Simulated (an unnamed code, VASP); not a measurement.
Fe in VASP and in the unnamed code

The input INCAR:

```
PREC = Accurate ; ENCUT = 520
EDIFF = 1E-6 ; ISMEAR = -1
SIGMA = 0.05 ; LREAL = F
LASPH = T ; NELM = 150
ALGO = Normal ; ISIF = 2
LWAVE = F ; LCHARG = F
ISPIN = 2 ; MAGMOM = 2.635 2.635
LORBIT = 11 ; LMAXMIX = 4
GGA = RP ; NBANDS = 19
```

Contents of KPOINTS:

```
Automatic mesh
0
Gamma
  17 17 8
```

File POSCAR:

```
Fe
1.0
   -1.6702055459      1.6703622426      1.2746526082
    1.6703622426     -1.6702055459      1.2746526082
    3.1319137692      3.1319137692     -1.2743656179
Fe
2
Direct
    0.0000173639      0.9999826361      1.0000000000
    0.7499826361      0.2500173639      0.5000000000
```

Input for the unnamed code:

```yaml
crystal:
  lattice:
    - [-1.6702055459, 1.6703622426, 1.2746526082]
    - [1.6703622426, -1.6702055459, 1.2746526082]
    - [3.1319137692, 3.1319137692, -1.2743656179]
  atoms:
    - { symbol: Fe, position: [1.73639e-05, 0.9999826361, 1.0], spin: 2.635 }
    - { symbol: Fe, position: [0.7499826361, 0.2500173639, 0.5], spin: 2.635 }
hamiltonian:
  xc: rpbe
  pseudopotentials:
    kind: paw
    paw:
      Fe: "pseudopotentials/Fe.paw"
basis:
  ecutwfc: 420
  fft_grid_basis: typed
kpoints:
  mp_grid: { grid: [17, 17, 8], shift: [0, 0, 0] }
magnetization:
  spin_polarized: true
scf:
  occupations: { method: fermi_dirac, width: 0.05 }
  lower_state_search: "off"
output:
  stress: true
```

Alike in both runs: task single point; functional RPBE; k mesh 17 × 17 × 8; occupations fermi-dirac, width 0.05 eV; collinear spin.

```csv
,VASP,unnamed code
version,VASP 6.6.1,unnamed code
potentials or method,"VASP PAW PBE potentials, release 64 (Fe)","plane waves (420 eV) with PAW, scalar-relativistic"
plane-wave cutoff (eV),520,420
valence electrons in the cell,16,32
```

The unnamed code gave:

```
pressure (GPa)                                                : -9.6
traceless stress, the component that is largest in VASP (GPa) : 0.33
net moment per atom (μB)                                      : 2.66
size of the moment on the site where the two differ most (μB) : 2.74
```

Task: Estimate VASP's values.

Result: Pressure (GPa): -9.6; traceless stress, the component that is largest in VASP (GPa): 0.30; net moment per atom (μB): 2.66; size of the moment on the site where the two differ most (μB): 2.69.

VASP's potentials were made for PBE, not for RPBE. Site moments also hang on the region over which each program counts them. The functional is the same, so the differences come from potentials, cutoffs and numerics. VASP's potentials hold 16 valence electrons a cell and the unnamed code's 32, so a difference there can come from the potentials and not from the codes.

Run times:

- unnamed code: 26 s of wall time on 2 threads of an Arm Neoverse V2, started by `dft run input.yaml --threads 2 --pin off --max-ram 5120MiB --backend cpu --events-out ev --progress --plain --runs-dir out`.

Each run was timed once on a host shared with other jobs, which can slow it. A time includes anything else that the run computed. The unnamed code was a development build.
